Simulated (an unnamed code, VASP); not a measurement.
**PbSeS: VASP beside the unnamed code**

INCAR

```
  PREC = Accurate
  ENCUT = 520
  EDIFF = 1E-7
  ISMEAR = -1
  SIGMA = 0.02
  LREAL = False
  LASPH = True
  NELM = 100
  ALGO = Normal
  ISIF = 2
  LWAVE = False
  LCHARG = True
  LDIPOL = True
  IDIPOL = 3
  DIPOL = 0.5 0.5 0.299
  GGA = PE
  LELF = True
  LVHAR = True
  LVACPOTAV = True
  NBANDS = 20
```

KPOINTS

```
regular mesh
0
Gamma
  12 12 1
```

Contents of POSCAR:

```
PbSeS
1.0
    3.8939893738      0.0000000000      0.0000000000
   -1.9469946869      3.3722937198      0.0000000000
    0.0000000000      0.0000000000     30.1315814032
Pb S Se
1 1 1
Direct
    0.0000000000      0.0000000000      0.3004200915
    0.3333333333      0.6666666667      0.3505144933
    0.6666666667      0.3333333333      0.2451352112
```

Input for the unnamed code:

```yaml
crystal:
  lattice:
    - [3.8939893738, 0.0, 0.0]
    - [-1.9469946869, 3.3722937198, 0.0]
    - [0.0, 0.0, 30.1315814032]
  atoms:
    - { symbol: Pb, position: [0.0, 0.0, 0.3004200915] }
    - { symbol: S, position: [0.3333333333, 0.6666666667, 0.3505144933] }
    - { symbol: Se, position: [0.6666666667, 0.3333333333, 0.2451352112] }
  periodic: [true, true, false]
kpoints:
  mp_grid: { grid: [12, 12, 1] }
  band_path:
    path:
      - [0, 0, 0]
      - [0.5, 0, 0]
      - [0.3333333333333, 0.3333333333333, 0]
      - [0, 0, 0]
    npoints: 10
hamiltonian:
  xc: pbe
scf:
  occupations: { method: fermi_dirac, width: 0.02 }
  n_extra_bands: 4
output:
  forces: true
  stress: true
  eigenvalues: true
  write_density: true
  write_potential: true
  elf: true
  volumetric_format: npy
```

Alike in both runs: task single point; functional PBE; k mesh 12 × 12 × 1; occupations fermi-dirac, width 0.02 eV; no spin polarisation.

|  | VASP | unnamed code |
| --- | --- | --- |
| version | VASP 6.6.1 | unnamed code |
| potentials or method | VASP PAW PBE potentials, release 64 (Pb_d, S, Se) | plane waves, PAW |
| plane-wave cutoff (eV) | 520 | 420 |
| valence electrons in the cell | 26 | 36 |

The unnamed code gave:

```
rms of the force components (eV/Å) : 0.122
```

Problem. Which values does VASP return?

Solution. rms of the force components (eV/Å): 0.125.

Atom by atom the forces differ by 0.005 eV/Å (rms over components). VASP's potentials hold 26 valence electrons a cell and the unnamed code's 36, so a difference there can come from the potentials and not from the codes.

Spin-orbit coupling is off throughout.

Cost of the runs:

|  | VASP | unnamed code |
| --- | --- | --- |
| wall time | not given | 5.3 s |
| run on | 1 core | 4 threads |
| processor | Intel Xeon 8259CL | Intel Xeon 6975P-C (Granite Rapids) |
| launch command | `mpirun -np 1 vasp_std > vasp.out` | `dft run input.yaml --threads 4 --pin off --max-ram 5529MiB --backend cpu --events-out ev --progress --plain --runs-dir out` |

Each run was timed once on a host shared with other jobs, which can slow it. A time includes anything else that the run computed. The unnamed code was a development build. These times show the scale of the cost.
